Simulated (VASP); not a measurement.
Input of a VASP 6.6.1 run:

INCAR

```
SYSTEM = Al11O15
  PREC = Accurate
  ENCUT = 520
  EDIFF = 1E-6
  ISMEAR = 0
  SIGMA = 0.05
  LREAL = .FALSE.
  LASPH = .TRUE.
  NELM = 120
  ALGO = Normal
  ISIF = 2
  LWAVE = .FALSE.
  LCHARG = .FALSE.
  LDIPOL = .TRUE.
  IDIPOL = 3
  DIPOL = 0.5 0.5 0.364
  GGA = PE
  NBANDS = 80
  GGA_COMPAT = .FALSE.
  NELMDL = -8
```

File KPOINTS:

```
Automatic mesh
0
G
  9 9 1
  0 0 0
```

Contents of POSCAR:

```
Al11O15
1.0
    4.8111002956      0.0000000000      0.0000000000
   -2.4055501478      4.1665350762      0.0000000000
    0.0000000000      0.0000000000     31.7711709837
Al O
11 15
Direct
    0.3333333333      0.6666666667      0.2158671198
    1.0000000000      0.0000000000      0.2466944026
    0.6666666667      0.3333333333      0.2552049909
    0.3333333333      0.6666666667      0.3153527577
    0.0000000000      0.0000000000      0.3296052136
    0.6666666667      0.3333333333      0.3830895151
    0.3333333333      0.6666666667      0.3991288094
    0.0000000000      0.0000000000      0.4514805892
    0.6666666667      0.3333333333      0.4680030105
    0.3333333333      0.6666666667      0.5236155842
    0.0000000000      0.0000000000      0.5347862245
    0.6819659828      0.0251008908      0.2190824195
    0.9748991092      0.6568650920      0.2190824195
    0.3431349080      0.3180340172      0.2190824195
    1.0011931621      0.3117752891      0.2872973809
    0.6882247109      0.6894178729      0.2872973809
    0.3105821271     -0.0011931621      0.2872973809
    0.3318847886      0.3594359391      0.3566959434
    0.6405640609      0.9724488495      0.3566959434
    0.0275511505      0.6681152114      0.3566959434
    0.6664150253      0.6390162944      0.4254438212
    0.3609837056      0.0273987309      0.4254438212
    0.9726012691      0.3335849747      0.4254438212
   -0.0008362443      0.6925943252      0.4944129026
    0.3074056748      0.3065694305      0.4944129026
    0.6934305695      0.0008362443      0.4944129026
```

Potentials or basis: VASP PAW PBE potentials, release 64 (Al, O).

The run is started by

```bash
$ cat potpaw_PBE.64/Al/POTCAR potpaw_PBE.64/O/POTCAR > POTCAR
$ mpirun -np 1 vasp_std > vasp.out
```

(1) Estimate the band gap on the k mesh.

(2) What does it give for the largest force?

Results:

(1) zero (an odd number of electrons rules out a gap without spin polarisation).

(2) 1.018 eV/Å.

Caveat: an odd number of electrons without spin polarisation forces a metal; a magnetic or distorted state may lie lower.

The PBE single point behind this (26 atoms in its input) took 67 min of wall time on one MPI rank of Intel Xeon 8259CL. The host was shared with other jobs, which can slow a run.
